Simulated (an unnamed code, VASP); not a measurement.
Two plane-wave programs on SiNi

```
CELL_PARAMETERS angstrom
5.15409 0.00000 0.00000
0.00000 3.40924 0.00000
0.00000 0.00000 5.61971
ATOMIC_POSITIONS crystal
Si 0.32125 0.75000 0.08408
Si 0.17875 0.25000 0.58408
Si 0.82125 0.75000 0.41592
Si 0.67875 0.25000 0.91592
Ni 0.00822 0.25000 0.18849
Ni 0.49178 0.75000 0.68849
Ni 0.50822 0.25000 0.31151
Ni 0.99178 0.75000 0.81151
```

Change from the starting cell: strain +0.0100 x Voigt [0, 1, 0, 0, 0, 0], atoms carried along.

Alike in both runs: task single point; functional PBE; k mesh 8 × 12 × 8; occupations gaussian, width 0.15 eV; no spin polarisation.

|  | VASP | unnamed code |
| --- | --- | --- |
| version | VASP 6.6.1 | unnamed code |
| potentials or method | VASP PAW PBE potentials, release 64 (Si, Ni) | scalar-relativistic, plane waves, PAW |
| plane-wave cutoff (eV) | 520 | 420 |
| valence electrons in the cell | 56 | 88 |

|  | VASP | unnamed code | unnamed code less VASP |
| --- | --- | --- | --- |
| gap on the k mesh at the Fermi level (eV) | none | none | - |
| pressure (GPa) | -1.6 | -1.7 | -0.04 |
| traceless stress, the component that is largest in VASP (GPa) | -0.94 | -0.85 | +0.086 |
| rms of the force components (eV/Å) | 0.033 | 0.032 | -0.0007 |

Atom by atom the forces differ by 0.005 eV/Å (rms over components). A gap of «none» marks a metal or a gap that the smearing closes. VASP's potentials hold 56 valence electrons a cell and the unnamed code's 88, so a difference there can come from the potentials and not from the codes.

Run times:

- unnamed code: 60 s of wall time on 2 threads of an AMD EPYC (Zen 3), started by `dft run input.yaml --threads 2 --pin off --max-ram 5120MiB --backend cpu --events-out ev --progress --plain --runs-dir out`.

Each time is that of a single run on a shared host, so it is rough. A run may also have computed things that aren't shown. The unnamed code was a development build. These times show the scale of the cost.
